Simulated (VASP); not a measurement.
Ge2Pt3, 5 atoms in the cell. It takes space group P-4m2 (No. 115, tetragonal). The conventional cell has a = 3.636 Å, b = 3.636 Å, c = 6.447 Å, α = 90.00°, β = 90.00°, γ = 90.00°. Within 3.2 Å of Ge (site symmetry 2mm) lie 7 Pt at 2.45 to 2.66 Å. Pt (site symmetry -4m2) has 4 Ge at 2.45 Å and 4 Pt at 2.96 Å within 3.2 Å. Pt (site symmetry 2mm) has 5 Ge at 2.47 to 2.66 Å and 6 Pt at 2.96 to 3.12 Å within 3.3 Å. The cell was generated, and may not be a known phase.

* Program: VASP 6.6.1
* Task: relaxation of cell and atoms
* Functional: PBE
* Potentials or basis: VASP PAW PBE potentials, release 64 (Ge_d, Pt)
* Cutoff: 500 eV
* k mesh: 8 × 8 × 6
* Occupations: gaussian, width 0.1 eV
* Spin: no spin polarisation
* Dipole correction: no
* Further INCAR settings: ALGO = Normal; EDIFF = 1e-07; IBRION = 2; EDIFFG = -0.01; NSW = 100; ISIF = 3

Potentials or basis: VASP PAW PBE potentials, release 64 (Ge_d, Pt).

Run with:

```console
$ cat potpaw_PBE.64/Ge_d/POTCAR potpaw_PBE.64/Pt/POTCAR > POTCAR
$ mpirun -np 1 vasp_std > vasp.out
```

Hardware: 1 thread of Oxide Virtual Turin-like Processor, with other jobs on the host.

**Question.** Estimate the wall time of this run.

**Answer.** Run time: 12 min on 1 thread of Oxide Virtual Turin-like Processor, with other jobs on the host, peak memory 0.26 GiB. Counts: scf iterations 46, k points 60, ion steps 6.
